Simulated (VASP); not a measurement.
The system is Si2Bi.

```
Si Bi
1.0
     4.48071   -2.54137    0.00000
     4.48071    2.54137    0.00000
     0.00000    0.00000    4.71689
Si Bi
4 2
Direct
  0.47566 0.84634 0.75000
  0.15366 0.52434 0.75000
  0.84634 0.47566 0.25000
  0.52434 0.15366 0.25000
  0.82247 0.17753 0.75000
  0.17753 0.82247 0.25000
```

The cell was generated, and may not be a known phase.

| Quantity | Value |
| --- | --- |
| Program | VASP 6.6.1 |
| Task | relaxation of cell and atoms |
| Functional | PBE |
| Potentials or basis | VASP PAW PBE potentials, release 64 (Si, Bi_d) |
| Cutoff | 600 eV |
| k mesh | 4 × 4 × 4 |
| Occupations | gaussian, width 0.1 eV |
| Spin | no spin polarisation |

At the start: pressure 19.4 GPa; volume 17.90 Å³/atom.

Task: Where does the relaxation end?

Result: Over 39 steps the energy falls by 690.5 meV/atom and the volume is 23.80 Å³/atom (+32.9 %); space group Cmcm (No. 63, to 0.1 Å) before and after.

The path:
```csv
step,energy change (eV),largest force (eV/Å),pressure (GPa),volume (Å³)
1,0.0000,1.8746,19.45,107.42
2,-1.1979,0.3109,-5.35,144.82
3,-1.4307,0.5133,-0.84,131.32
4,-1.4304,0.5287,-0.61,130.81
5,-1.5111,0.5463,-0.35,129.73
6,-1.7285,0.7065,1.16,126.52
7,-2.0655,0.7101,4.99,120.14
8,-2.0917,0.7173,4.93,120.16
9,-2.1653,0.7354,4.78,120.22
10,-2.2877,0.8088,4.60,120.32
11,-2.4515,0.7625,4.82,120.41
12,-2.4823,0.8236,6.92,120.22
13,-2.6731,0.4957,4.33,124.19
14,-2.8408,0.3513,0.06,133.17
15,-2.8459,0.3593,-0.61,134.86
16,-2.8868,0.3911,-0.75,135.08
17,-3.0348,0.4525,-1.52,135.69
18,-3.2165,0.4627,-2.06,136.63
19,-3.2675,0.4779,-1.98,136.86
20,-3.2914,0.4811,-1.76,136.60
21,-3.3282,0.4914,-1.09,135.88
22,-3.3306,0.4948,-0.84,135.64
23,-3.3707,0.4955,-0.61,135.26
24,-3.4674,0.4966,0.18,134.10
25,-3.5388,0.4687,2.35,131.68
26,-3.5894,0.4638,1.65,133.28
27,-3.6476,0.4506,0.13,137.50
28,-3.7185,0.4563,-0.65,139.43
29,-3.8193,0.4152,-2.55,145.28
30,-3.8824,0.3611,-1.94,144.20
31,-4.0017,0.2136,-0.39,140.95
32,-3.7232,0.6590,4.79,134.53
33,-4.0127,0.1338,0.35,139.94
34,-4.0993,0.0441,1.37,139.03
35,-4.1133,0.0566,1.97,138.52
36,-4.1396,0.0167,0.57,141.39
37,-4.1423,0.0291,-0.03,142.75
38,-4.1423,0.0283,0.01,142.66
39,-4.1433,0.0350,-0.03,142.81
```

Final structure:
```cif
data_structure
_symmetry_space_group_name_H-M 'P 1'
_symmetry_Int_Tables_number 1
_cell_length_a 6.5308
_cell_length_b 6.5308
_cell_length_c 4.8418
_cell_angle_alpha 90.000
_cell_angle_beta 90.000
_cell_angle_gamma 43.753
_cell_volume 142.81
loop_
_atom_site_label
_atom_site_type_symbol
_atom_site_fract_x
_atom_site_fract_y
_atom_site_fract_z
_atom_site_occupancy
Si1 Si 0.52013 0.00774 0.75000 1
Si2 Si 0.99226 0.47987 0.75000 1
Si3 Si 0.00774 0.52013 0.25000 1
Si4 Si 0.47987 0.99226 0.25000 1
Bi1 Bi 0.70556 0.29444 0.75000 1
Bi2 Bi 0.29444 0.70556 0.25000 1
```

Caveat: the volume moved by over 15 % at a fixed basis, so the end points are rough.

The PBE cell relaxation behind this (6 atoms in its input) took 53 min (wall time) on one MPI rank of virtual AMD Turin. The command was `mpirun -np 1 vasp_std > vasp.out`. The host was shared with other jobs.
